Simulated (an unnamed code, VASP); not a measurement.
Two plane-wave programs on Rh

```
Rh
1.0
     4.91765    0.00000    0.00000
     0.00000    4.91765    0.00000
     0.00000    0.00000    4.91765
Rh
8
Cartesian
  0.0000 0.0000 4.9177
  2.4588 2.4588 2.4588
  1.2294 0.0000 2.4588
  3.6882 0.0000 2.4588
  2.4588 1.2294 4.9177
  2.4588 3.6882 4.9177
  4.9177 2.4588 1.2294
  4.9177 2.4588 3.6882
```

Alike in both runs: functional RPBE; k mesh 6 × 6 × 6; occupations fermi-dirac, width 0.1 eV; no spin polarisation.

The unnamed code relaxed the structure, and its values are those at the end. VASP's run is a single point on that final structure, the one shown.

```csv
,VASP,unnamed code
version,VASP 6.6.1,unnamed code
potentials or method,"VASP PAW PBE potentials, release 64 (Rh_pv)","plane waves (420 eV) with PAW, scalar-relativistic"
plane-wave cutoff (eV),520,420
valence electrons in the cell,120,136
```

The unnamed code gave:

| Item | Value |
| --- | --- |
| pressure (GPa) | 0.0 |

What did VASP give for the same quantities?

Pressure (GPa): 0.1.

VASP's potentials were made for PBE, not for RPBE. With one functional, cell and mesh, what is left measures potentials, basis and numerics. VASP's potentials hold 120 valence electrons a cell and the unnamed code's 136, so a difference there can come from the potentials and not from the codes.

Cost of the runs:

|  | unnamed code | VASP |
| --- | --- | --- |
| wall time | 18 s | not given |
| run on | 4 threads | 1 core |
| processor | Arm Neoverse V1 | Intel Xeon Platinum 8175M (Skylake/Cascade Lake) |
| launch command | `dft run input.yaml --threads 4 --pin off --max-ram 8192MiB --backend cpu --events-out ev --progress --plain --runs-dir out` | `mpirun -np 1 vasp_std > vasp.out` |

Each run was timed once on a shared host, so it is rough. The unnamed code's time covers its whole relaxation, of 6 steps. The unnamed code was a development build.
